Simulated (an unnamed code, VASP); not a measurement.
## PtS2 in VASP and in the unnamed code

```
Pt S
1.0
    10.62960    0.00000    0.00000
    -5.31480    9.20550    0.00000
     0.00000    0.00000   10.07760
Pt S
18 36
Direct
  0.00000 0.00000 0.00000
  0.00000 0.00000 0.50000
  0.00000 0.33333 0.00000
  0.00000 0.33333 0.50000
  0.00000 0.66667 0.00000
  0.00000 0.66667 0.50000
  0.33333 0.00000 0.00000
  0.33333 0.00000 0.50000
  0.33333 0.33333 0.00000
  0.33333 0.33333 0.50000
  0.33333 0.66667 0.00000
  0.33333 0.66667 0.50000
  0.66667 0.00000 0.00000
  0.66667 0.00000 0.50000
  0.66667 0.33333 0.00000
  0.66667 0.33333 0.50000
  0.66667 0.66667 0.00000
  0.66667 0.66667 0.50000
  0.11111 0.22222 0.11350
  0.11111 0.22222 0.61350
  0.11111 0.55556 0.11350
  0.11111 0.55556 0.61350
  0.11111 0.88889 0.11350
  0.11111 0.88889 0.61350
  0.44444 0.22222 0.11350
  0.44444 0.22222 0.61350
  0.44444 0.55556 0.11350
  0.44444 0.55556 0.61350
  0.44444 0.88889 0.11350
  0.44444 0.88889 0.61350
  0.77778 0.22222 0.11350
  0.77778 0.22222 0.61350
  0.77778 0.55556 0.11350
  0.77778 0.55556 0.61350
  0.77778 0.88889 0.11350
  0.77778 0.88889 0.61350
  0.22222 0.11111 0.38650
  0.22222 0.11111 0.88650
  0.22222 0.44444 0.38650
  0.22222 0.44444 0.88650
  0.22222 0.77778 0.38650
  0.22222 0.77778 0.88650
  0.55556 0.11111 0.38650
  0.55556 0.11111 0.88650
  0.55556 0.44444 0.38650
  0.55556 0.44444 0.88650
  0.55556 0.77778 0.38650
  0.55556 0.77778 0.88650
  0.88889 0.11111 0.38650
  0.88889 0.11111 0.88650
  0.88889 0.44444 0.38650
  0.88889 0.44444 0.88650
  0.88889 0.77778 0.38650
  0.88889 0.77778 0.88650
```

Alike in both runs: task single point; functional PBE; k mesh 3 × 3 × 1; occupations gaussian, width 0.05 eV; no spin polarisation.

|  | VASP | unnamed code |
| --- | --- | --- |
| version | VASP 6.6.1 | unnamed code |
| potentials or method | VASP PAW PBE potentials, release 64 (Pt, S) | scalar-relativistic, plane waves, PAW |
| plane-wave cutoff (eV) | 520 | 420 |
| valence electrons in the cell | 396 | 540 |

|  | VASP | unnamed code | unnamed code less VASP |
| --- | --- | --- | --- |
| gap on the k mesh at the Fermi level (eV) | 1.10 | 1.09 | -0.005 |
| rms of the force components (eV/Å) | 0.575 | 0.596 | +0.0211 |

Atom by atom the forces differ by 0.021 eV/Å (rms over components). VASP's potentials hold 396 valence electrons a cell and the unnamed code's 540, so a difference there can come from the potentials and not from the codes. The unnamed code's warnings: structure snapped to symmetry.

The k mesh is coarse, so the values compare programs but aren't converged. Spin-orbit coupling is off throughout.

How long it took:

- unnamed code: 15 s of wall time on 8 threads of an Arm Neoverse N1, started by `dft run input.yaml --threads 8 --pin off --max-ram 16384MiB --backend cpu --events-out ev --progress --plain --runs-dir out`.

Each time is that of a single run on a shared host, so it is rough. A run may also have computed things that aren't shown. The unnamed code was a development build.
